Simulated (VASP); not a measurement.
The system is NiO.

```
Ni O
1.0
     0.00000    2.03889    2.03889
     2.03889    0.00000    2.03889
     2.03889    2.03889    0.00000
Ni O
1 1
Direct
  0.00000 0.00000 0.00000
  0.50000 0.50000 0.50000
```

```yaml
Program: VASP 6.6.1
Task: relaxation of cell and atoms
Functional: PBEsol
Potentials_or_basis: VASP PAW PBE potentials, release 64 (Ni, O)
Cutoff: 600 eV
k_mesh: 18 × 18 × 18
Occupations: gaussian, width 0.1 eV
Spin: collinear spin, ferromagnetic start
Starting_moments: "[0.71, 0.12] μB"
```

At the start: pressure 4.1 GPa; volume 8.48 Å³/atom.

How do energy, volume and symmetry change on relaxing?

Over 4 steps the energy falls by 2.1 meV/atom and the volume is 8.70 Å³/atom (+2.6 %); space group Fm-3m (No. 225, to 0.1 Å) before and after; moment 1.19 μB per cell.

Step by step:
```csv
step,energy change (eV),largest force (eV/Å),pressure (GPa),volume (Å³)
1,0.0000,0.0000,4.09,16.95
2,-0.0039,0.0000,-1.02,17.49
3,-0.0041,0.0000,0.65,17.33
4,-0.0042,0.0000,0.02,17.39
```

Final structure:
```
Ni O
1.0
     0.00000    2.05644    2.05644
     2.05644    0.00000    2.05644
     2.05644    2.05644    0.00000
Ni O
1 1
Direct
  0.00000 0.00000 0.00000
  0.50000 0.50000 0.50000
```

Caveat: the PAW data sets were made with another functional, which shifts forces and pressure a little; a cell with one magnetic atom can't hold antiferromagnetic order, which such compounds often take.

The PBEsol cell relaxation behind this (2 atoms in its input) took 11 min of wall time on one MPI rank of virtual AMD Turin. Command: `mpirun -np 1 vasp_std > vasp.out`. The host was shared with other jobs, which can slow a run.
